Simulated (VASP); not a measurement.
## In: single point with LDA

The system is In.

```
CELL_PARAMETERS angstrom
-1.62307 1.64962 2.50814
1.64962 -1.62307 2.50814
1.54613 1.54613 -2.49069
ATOMIC_POSITIONS crystal
In 0.00000 0.00000 0.00000
```

* Program: VASP 6.6.1
* Task: single point
* Functional: LDA
* Potentials or basis: VASP PAW LDA potentials, release 64 (In_d)
* Cutoff: 520 eV
* k mesh: 19 × 19 × 23
* Occupations: fermi-dirac, width 0.1 eV
* Spin: no spin polarisation
* Dipole correction: no
* Further INCAR settings: ALGO = Normal; EDIFF = 1e-06; NBANDS = 12

```
Pressure               : -1.7 GPa
Band gap on the k mesh : zero (an odd number of electrons rules out a gap without spin polarisation)
```

Stress tensor (GPa, compression positive):
```
-1.64  0.21 -0.05
 0.21 -1.64 -0.05
-0.05 -0.05 -1.84
```

Levels at points of the mesh, in eV from the Fermi level:
| k point | band 3 | band 4 | band 5 | band 6 | band 7 | band 8 | band 9 | band 10 |
| --- | --- | --- | --- | --- | --- | --- | --- | --- |
| (0.00, 0.00, 0.00) | -14.48 | -14.46 | -14.30 | -9.70 | 10.48 | 10.68 | 10.97 | 11.87 |

Wall time 10 min on 1 thread of Intel Xeon 8481C (shared host), peak memory 0.7 GiB.

Caveat: spin-orbit coupling is left out, which moves the levels of the heavy elements.
